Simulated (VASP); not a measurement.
Set up this calculation in VASP 6.6.1, as the native input.

* Task: single point
* Functional: PBE
* Potentials or basis: VASP PAW PBE potentials, release 64 (Ti_sv)
* Cutoff: 520 eV
* k mesh: 15 × 15 × 15
* Occupations: fermi-dirac, width 0.05 eV
* Spin: collinear spin
* Starting moments: [1.0] μB
* Dipole correction: no
* Further INCAR settings: ALGO = Normal; EDIFF = 1e-06; NBANDS = 16

The structure of Ti lies in POSCAR:

```
Ti
1.0
    0.0000000000      1.9995284017      1.9995284017
    1.9995284017      0.0000000000      1.9995284017
    1.9995284017      1.9995284017      0.0000000000
Ti
1
Direct
    0.0000000000      0.0000000000      0.0000000000
```

This isn't the form of Ti at room conditions, which is hcp.

The input as run:

INCAR

```
PREC = Accurate ; ENCUT = 520
EDIFF = 1E-6 ; ISMEAR = -1
SIGMA = 0.05 ; LREAL = F
LASPH = T ; NELM = 150
ALGO = Normal ; ISIF = 2
LWAVE = F ; LCHARG = F
ISPIN = 2 ; MAGMOM = 1
LORBIT = 11 ; LMAXMIX = 4
GGA = PE ; NBANDS = 16
```

KPOINTS

```
regular mesh
0
Gamma
  15 15 15
```

Potentials or basis: VASP PAW PBE potentials, release 64 (Ti_sv).

Command:

```bash
$ cat potpaw_PBE.64/Ti_sv/POTCAR > POTCAR
$ mpirun -np 1 vasp_std > vasp.out
```

It gave:

| Quantity | Value |
| --- | --- |
| Pressure | 10.1 GPa |
| Band gap on the k mesh | zero (filled and empty bands overlap) |
| Net moment | 0.00 μB per cell |
| Valence electrons inside the program's atomic spheres | Ti 10.36 |

Caveat: the cell stands under pressure.

Wall time 59 s on 1 thread of Intel(R) Xeon(R) Platinum 8259CL CPU @ 2.50GHz (Skylake/Cascade Lake), on a shared host, peak memory 0.17 GiB.
